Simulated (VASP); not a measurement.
# Zn3CuS4 (P-43m) in VASP: further runs

The runs below take Zn3CuS4 through relaxation of cell and atoms, with PBE.

Everything below comes from runs of VASP 6.6.1. Logs are shortened: lines on timing, memory, paths and dates and some standing lists are left out, and cuts for length are marked.

### Step 1. The cell of the first run

Symmetry: P-43m, No. 215, cubic system. Conventional cell: a = 5.374 Å, b = 5.374 Å, c = 5.374 Å, α = 90.00°, β = 90.00°, γ = 90.00°. Zn (site symmetry -42m) has 4 S at 2.34 Å within 3.1 Å. Within 3.0 Å of Cu (site symmetry -43m) lie 4 S at 2.29 Å. S (site symmetry 3m) has 1 Cu at 2.29 Å and 3 Zn at 2.34 Å within 3.0 Å.

The cell was generated, and may not be a known phase.

### Step 2. Relaxation of cell and atoms, PBE

The input, INCAR:

```
  PREC = Accurate
  ENCUT = 600
  EDIFF = 1E-7
  ISMEAR = 0
  SIGMA = 0.1
  LREAL = False
  LASPH = True
  NELM = 80
  ALGO = Normal
  ISIF = 3
  LWAVE = False
  LCHARG = False
  GGA = PE
  IBRION = 2
  NSW = 100
  EDIFFG = -0.01
```

The input, KPOINTS:

```
regular mesh
0
Gamma
  6 6 6
```

The input, POSCAR:

```
Zn3CuS4
1.0
    5.3736309223      0.0000000000      0.0000000000
    0.0000000000      5.3736309223      0.0000000000
    0.0000000000      0.0000000000      5.3736309223
Zn Cu S
3 1 4
Direct
    0.5000000000      0.5000000000      0.0000000000
    0.5000000000      0.0000000000      0.5000000000
    0.0000000000      0.5000000000      0.5000000000
    0.0000000000      0.0000000000      0.0000000000
    0.7538879471      0.7538879471      0.2461120529
    0.7538879471      0.2461120529      0.7538879471
    0.2461120529      0.7538879471      0.7538879471
    0.2461120529      0.2461120529      0.2461120529
```

Potentials or basis: VASP PAW PBE potentials, release 64 (Zn, Cu, S).

Started as:

```sh
> cat potpaw_PBE.64/Zn/POTCAR potpaw_PBE.64/Cu/POTCAR potpaw_PBE.64/S/POTCAR > POTCAR
> mpirun -np 1 vasp_std > vasp.out
```

OUTCAR:

```text
PREC = Accurate
   ENCUT = 600
   EDIFF = 1E-7
   ISMEAR = 0
   LREAL = False
   LASPH = True
   NELM = 80
   ISIF = 3
   GGA = PE
   IBRION = 2
   NSW = 100
   EDIFFG = -0.01

 ion  position               nearest neighbor table
   1  0.500  0.500  0.000-   5 2.34   6 2.34   7 2.34   8 2.34
   2  0.500  0.000  0.500-   5 2.34   6 2.34   7 2.34   8 2.34
   3  0.000  0.500  0.500-   5 2.34   6 2.34   7 2.34   8 2.34
   4  0.000  0.000  0.000-   5 2.29   6 2.29   7 2.29   8 2.29
   5  0.754  0.754  0.246-   4 2.29   2 2.34   3 2.34   1 2.34
   6  0.754  0.246  0.754-   4 2.29   2 2.34   3 2.34   1 2.34
   7  0.246  0.754  0.754-   4 2.29   2 2.34   3 2.34   1 2.34
   8  0.246  0.246  0.246-   4 2.29   2 2.34   3 2.34   1 2.34

  LATTYP: Found a simple cubic cell.
 ALAT       =     5.3736309223

  Lattice vectors:

 A1 = (   5.3736309223,   0.0000000000,   0.0000000000)
 A2 = (   0.0000000000,   5.3736309223,   0.0000000000)
 A3 = (   0.0000000000,   0.0000000000,   5.3736309223)

Analysis of symmetry for initial positions (statically):
=====================================================================
 Subroutine PRICEL returns:
 Original cell was already a primitive cell.

 Routine SETGRP: Setting up the symmetry group for a
 simple cubic supercell.

 Subroutine GETGRP returns: Found 24 space group operations
 (whereof 24 operations were pure point group operations)
 out of a pool of 48 trial point group operations.

The static configuration has the point symmetry T_d .

Analysis of symmetry for dynamics (positions and initial velocities):
=====================================================================
 Subroutine PRICEL returns:
 Original cell was already a primitive cell.

 Routine SETGRP: Setting up the symmetry group for a
 simple cubic supercell.

 Subroutine GETGRP returns: Found 24 space group operations
 (whereof 24 operations were pure point group operations)
 out of a pool of 48 trial point group operations.

The dynamic configuration has the point symmetry T_d .

 Subroutine INISYM returns: Found 24 space group operations
 (whereof 24 operations are pure point group operations),
 and found     1 'primitive' translations

----------------------------------------------------------------------------------------

                                     Primitive cell

  volume of cell :     155.1685

  direct lattice vectors                    reciprocal lattice vectors
     5.373630922  0.000000000  0.000000000     0.186093912  0.000000000  0.000000000
     0.000000000  5.373630922  0.000000000     0.000000000  0.186093912  0.000000000
     0.000000000  0.000000000  5.373630922     0.000000000  0.000000000  0.186093912

  length of vectors
     5.373630922  5.373630922  5.373630922     0.186093912  0.186093912  0.186093912

  position of ions in fractional coordinates (direct lattice)
     0.500000000  0.500000000  0.000000000
     0.500000000  0.000000000  0.500000000
     0.000000000  0.500000000  0.500000000
     0.000000000  0.000000000  0.000000000
     0.753887947  0.753887947  0.246112053
     0.753887947  0.246112053  0.753887947
     0.246112053  0.753887947  0.753887947
     0.246112053  0.246112053  0.246112053

  ion indices of the primitive-cell ions
   primitive index   ion index
                 1           1
                 2           2
                 3           3
                 4           4
                 5           5
                 6           6
                 7           7
                 8           8

----------------------------------------------------------------------------------------

 KPOINTS: regular mesh

Automatic generation of k-mesh.
 Grid dimensions read from file:
 generate k-points for:    6    6    6

 Generating k-lattice:

  Cartesian coordinates                     Fractional coordinates (reciprocal lattice)
     0.031015652  0.000000000  0.000000000     0.166666667  0.000000000  0.000000000
     0.000000000  0.031015652  0.000000000     0.000000000  0.166666667  0.000000000
     0.000000000  0.000000000  0.031015652     0.000000000  0.000000000  0.166666667

  Length of vectors
     0.031015652  0.031015652  0.031015652

  Shift w.r.t. Gamma in fractional coordinates (k-lattice)
     0.000000000  0.000000000  0.000000000

 Subroutine IBZKPT returns following result:
 ===========================================

 Found     20 irreducible k-points:

 Following reciprocal coordinates:
            Coordinates               Weight
  0.000000  0.000000  0.000000      1.000000
  0.166667  0.000000  0.000000      6.000000
  0.333333  0.000000  0.000000      6.000000
  0.500000  0.000000  0.000000      3.000000
  0.166667  0.166667  0.000000     12.000000
  0.333333  0.166667  0.000000     24.000000
[... 12 lines left out ...]
  0.500000  0.500000  0.333333      6.000000
  0.500000  0.500000  0.500000      1.000000
   k-points           NKPTS =     20   k-points in BZ     NKDIM =     20   number of bands    NBANDS=     42
   number of dos      NEDOS =    301   number of ions     NIONS =      8
   total plane-waves  NPLWV = 110592
   dimension x,y,z NGX =    48 NGY =   48 NGZ =   48
   dimension x,y,z NGXF=    96 NGYF=   96 NGZF=   96
   ions per type =               3   1   4
   NGX,Y,Z   is equivalent  to a cutoff of  14.85, 14.85, 14.85 a.u.
   NGXF,Y,Z  is equivalent  to a cutoff of  29.70, 29.70, 29.70 a.u.
 SYSTEM =  unknown system
   PREC   = accura    normal or accurate (medium, high low for compatibility)
   ISTART =      0    job   : 0-new  1-cont  2-samecut
   ICHARG =      2    charge: 1-file 2-atom 10-const
   ISPIN  =      1    spin polarized calculation?
   LNONCOLLINEAR =      F non collinear calculations
   LSORBIT =      F    spin-orbit coupling
   LASPH  =      T    aspherical Exc in radial PAW
   ENCUT  =  600.0 eV  44.10 Ry    6.64 a.u.  10.73 10.73 10.73*2*pi/ulx,y,z
   NELM   =     80;   NELMIN=  2; NELMDL= -5     # of ELM steps
   EDIFF  = 0.1E-06   stopping-criterion for ELM
   LREAL  =      F    real-space projection
   EDIFFG = -.1E-01   stopping-criterion for IOM
   NSW    =    100    number of steps for IOM
   IBRION =      2    ionic relax: 0-MD 1-quasi-New 2-CG
   NFREE  =      1    steps in history (QN), initial steepest desc. (CG)
   ISIF   =      3    stress and relaxation
   ISYM   =      2    0-nonsym 1-usesym 2-fastsym
   POTIM  = 0.5000    time-step for ionic-motion
   TEBEG  =    0.0;   TEEND  =   0.0 temperature during run
   PSTRESS=    0.0 pullay stress
   NELECT =      71.0000    total number of electrons
   NUPDOWN=      -1.0000    fix difference up-down
   EMIN   =  10.00;   EMAX   =-10.00  energy-range for DOS
   EFERMI =   0.00;   METHOD = LEGACY
   ISMEAR =     0;   SIGMA  =   0.10  broadening in eV -4-tet -1-fermi 0-gaus
   EFERMI_NEDOS =   21; number of points for ismear=-14 and -15
   IALGO  =     38    algorithm
   IMIX   =      4    mixing-type and parameters
     AMIX     =   0.40;   BMIX     =  1.00
     AMIX_MAG =   1.60;   BMIX_MAG =  1.00
  volume/ion in A,a.u.               =      19.40       130.89
  Fermi-wavevector in a.u.,A,eV,Ry     =   1.261517  2.383921 21.652654  1.591425
  Thomas-Fermi vector in A             =   2.394972
   LORBIT       =      0    0 simple, 1 ext, 2 COOP (PROOUT), +10 PAW based schemes
   GGA     = PE    functional components
   LHFCALC =     F    Hartree Fock is set to
   AEXX    =    0.0000 exact exchange contribution
   IVDW    =     0    specifies the selected vdW correction
   LEPSILON=     F    determine dielectric tensor
   LRPA    =     F    only Hartree local field effects (RPA)
 conjugate gradient relaxation of ions
 non-spin polarized calculation
 Gauss-broadening in eV      SIGMA  =   0.10
  energy-cutoff  :      600.00
  volume of cell :      155.17
 maximum number of plane-waves:      5232
 NGX is ok and might be reduce to    48

--------------------------------------- Ionic step        1  -------------------------------------------

 number of electron      70.9999997 magnetization

 Free energy of the ion-electron system (eV)
  ---------------------------------------------------
  ext. energy  EPLUGINS =         0.00000000
  ---------------------------------------------------
  free energy    TOTEN  =       -28.39982161 eV

  energy without entropy =      -28.37382100  energy(sigma->0) =      -28.38682131

------------------------ aborting loop because EDIFF is reached ----------------------------------------

  FORCE on cell =-STRESS in cart. coord.  units (eV):
  Direction    XX          YY          ZZ          XY          YZ          ZX
  --------------------------------------------------------------------------------------
  -------------------------------------------------------------------------------------
  Total        0.7377117      0.7377117      0.7377117      0.0000000      0.0000000      0.0000000
  in kB        7.6171719      7.6171719      7.6171719      0.0000000      0.0000000      0.0000000
  external PRESSURE =       7.6171719 kB  Pullay stress =       0.0000000 kB
[... 69 lines left out ...]
  energy  without entropy=      -28.3766131984  energy(sigma->0) =      -28.38993589

--------------------------------------- Ionic step        3  -------------------------------------------

 number of electron      70.9999972 magnetization

 Free energy of the ion-electron system (eV)
  ---------------------------------------------------
  ext. energy  EPLUGINS =         0.00000000
  ---------------------------------------------------
  free energy    TOTEN  =       -28.40355846 eV

  energy without entropy =      -28.37705995  energy(sigma->0) =      -28.39030920

 E-fermi :   2.4795     XC(G=0):  -9.6629

 val. band max:        2.4371886793   @ k =   0.3333   0.1667   0.1667
 cond. band min:       2.5010987886   @ k =   0.3333   0.3333   0.1667
 fundamental gap:      0.0639101093
 Fermi energy:         2.4795141218

 k-point     1 :       0.0000    0.0000    0.0000
  band No.  band energies     occupation
      1     -10.7497      2.00000
      2      -9.5281      2.00000
      3      -9.5281      2.00000
      4      -9.5281      2.00000
      5      -3.9597      2.00000
      6      -3.9442      2.00000
[... 924 lines left out ...]
  FREE ENERGIE OF THE ION-ELECTRON SYSTEM (eV)
  ---------------------------------------------------
  free  energy   TOTEN  =       -28.4035584570 eV

  energy  without entropy=      -28.3770599464  energy(sigma->0) =      -28.39030920

 reached required accuracy - stopping structural energy minimisation
```

It took 4.4 min on 1 thread of AMD EPYC 9R45 (Zen 5), shared host; peak memory 0.4 GiB.

What came out:

* Free energy: -28.4036 eV
* Relaxed volume: 19.60 Å³/atom
* Relaxed cell: a = 5.392 Å, b = 5.392 Å, c = 5.392 Å, α = 90.00°, β = 90.00°, γ = 90.00°
* Space group after relaxing (to 0.1 Å): P-43m (No. 215)
* Energy gained by relaxing: 0.5 meV/atom
* Ionic steps: 3
* Pressure after relaxing: 0.0 GPa
* Band gap on the k mesh: zero (an odd number of electrons rules out a gap without spin polarisation)

Step by step:
```tsv
step	energy change (eV)	largest force (eV/Å)	pressure (GPa)	volume (Å³)
1	0.0000	0.0081	0.76	155.17
2	-0.0034	0.0013	-0.20	157.25
3	-0.0037	0.0006	0.01	156.78
```

Final structure:
```
Zn Cu S
1.0
     5.39215    0.00000    0.00000
     0.00000    5.39215    0.00000
     0.00000    0.00000    5.39215
Zn Cu S
3 1 4
Direct
  0.50000 0.50000 0.00000
  0.50000 0.00000 0.50000
  0.00000 0.50000 0.50000
  0.00000 0.00000 0.00000
  0.75392 0.75392 0.24608
  0.75392 0.24608 0.75392
  0.24608 0.75392 0.75392
  0.24608 0.24608 0.24608
```

Levels at points of the mesh, in eV from the Fermi level:
| k point | band 34 | band 35 | band 36 | band 37 | band 38 | band 39 |
| --- | --- | --- | --- | --- | --- | --- |
| (0.00, 0.00, 0.00) | 0.42 | 0.42 | 0.42 | 2.22 | 3.56 | 3.56 |
| (0.50, 0.00, 0.00) | -0.95 | -0.42 | -0.42 | 4.45 | 4.45 | 4.77 |
| (0.50, 0.50, 0.00) | -0.58 | -0.22 | -0.22 | 4.76 | 4.76 | 4.85 |
| (0.50, 0.50, 0.50) | -0.04 | -0.04 | -0.04 | 3.28 | 3.28 | 3.28 |

Caveat: an odd number of electrons without spin polarisation forces a metal; a magnetic or distorted state may lie lower.

### Step 3. Relaxation of cell and atoms, PBE

This run uses another cell than the first one, of 19.55 Å³/atom.

The input, INCAR:

```
SYSTEM = Zn3CuS4
PREC = Accurate
ENCUT = 600
EDIFF = 1E-6
ISMEAR = 0
SIGMA = 0.1
LREAL = .FALSE.
LASPH = .TRUE.
NELM = 80
ALGO = Normal
ISIF = 3
LWAVE = .FALSE.
LCHARG = .FALSE.
GGA = PE
IBRION = 2
NSW = 80
EDIFFG = -0.001
```

The input, KPOINTS:

```
Automatic mesh
0
G
  6 6 6
  0 0 0
```

The input, POSCAR:

```
Zn3CuS4
1.0
    5.3879332346      0.0000000000      0.0000000000
    0.0000000000      5.3879332346      0.0000000000
    0.0000000000      0.0000000000      5.3879332346
Zn Cu S
3 1 4
Direct
    0.5000000000      0.5000000000      0.0000000000
    0.5000000000      0.0000000000      0.5000000000
    0.0000000000      0.5000000000      0.5000000000
    0.0000000000      0.0000000000      0.0000000000
    0.7539979517      0.7539979517      0.2460020483
    0.7539979517      0.2460020483      0.7539979517
    0.2460020483      0.7539979517      0.7539979517
    0.2460020483      0.2460020483      0.2460020483
```

Potentials or basis: VASP PAW PBE potentials, release 64 (Zn, Cu, S).

Started as:

```sh
> cat potpaw_PBE.64/Zn/POTCAR potpaw_PBE.64/Cu/POTCAR potpaw_PBE.64/S/POTCAR > POTCAR
> mpirun -np 1 vasp_std > vasp.out
```

Wall time 3.9 min (1 thread of AMD EPYC 9R45 (Zen 5), shared host); peak memory 0.39 GiB.

Results (log left out):

| Quantity | Value |
| --- | --- |
| Free energy | -28.4038 eV |
| Relaxed volume | 19.60 Å³/atom |
| Relaxed cell | a = 5.392 Å, b = 5.392 Å, c = 5.392 Å, α = 90.00°, β = 90.00°, γ = 90.00° |
| Space group after relaxing (to 0.1 Å) | P-43m (No. 215) |
| Energy gained by relaxing | 0.0 meV/atom |
| Ionic steps | 6 |
| Pressure after relaxing | 0.0 GPa |
| Band gap on the k mesh | zero (an odd number of electrons rules out a gap without spin polarisation) |

The path:
| step | energy change (eV) | largest force (eV/Å) | pressure (GPa) | volume (Å³) |
| --- | --- | --- | --- | --- |
| 1 | 0.0000 | 0.0056 | 0.15 | 156.41 |
| 2 | -0.0002 | 0.0043 | -0.01 | 156.82 |
| 3 | -0.0002 | 0.0044 | -0.01 | 156.81 |
| 4 | -0.0002 | 0.0046 | 0.00 | 156.79 |
| 5 | -0.0002 | 0.0026 | 0.01 | 156.79 |
| 6 | -0.0002 | 0.0006 | 0.01 | 156.79 |

Final structure:
```yaml
crystal:
  lattice:
    - [5.39229, 0.00000, 0.00000]
    - [0.00000, 5.39229, 0.00000]
    - [0.00000, 0.00000, 5.39229]
  atoms:
    - { symbol: Zn, position: [0.50000, 0.50000, 0.00000] }
    - { symbol: Zn, position: [0.50000, 0.00000, 0.50000] }
    - { symbol: Zn, position: [0.00000, 0.50000, 0.50000] }
    - { symbol: Cu, position: [0.00000, 0.00000, 0.00000] }
    - { symbol: S, position: [0.75392, 0.75392, 0.24608] }
    - { symbol: S, position: [0.75392, 0.24608, 0.75392] }
    - { symbol: S, position: [0.24608, 0.75392, 0.75392] }
    - { symbol: S, position: [0.24608, 0.24608, 0.24608] }
```

Levels at points of the mesh, in eV from the Fermi level:
```tsv
k point	band 33	band 34	band 35	band 36	band 37	band 38	band 39	band 40
(0.00, 0.00, 0.00)	-1.71	0.42	0.42	0.42	2.22	3.56	3.56	3.56
(0.50, 0.00, 0.00)	-1.33	-0.95	-0.42	-0.42	4.45	4.45	4.77	4.86
(0.50, 0.50, 0.00)	-0.98	-0.58	-0.22	-0.22	4.76	4.76	4.85	5.61
(0.50, 0.50, 0.50)	-0.59	-0.04	-0.04	-0.04	3.28	3.28	3.28	4.20
```

Caveat: an odd number of electrons without spin polarisation forces a metal; a magnetic or distorted state may lie lower. With open d or f shells a metallic result of PBE can be an artefact of self-interaction; +U or a hybrid may open a gap.

The gap in the log of VASP goes by the Fermi energy; the results here count the filled bands.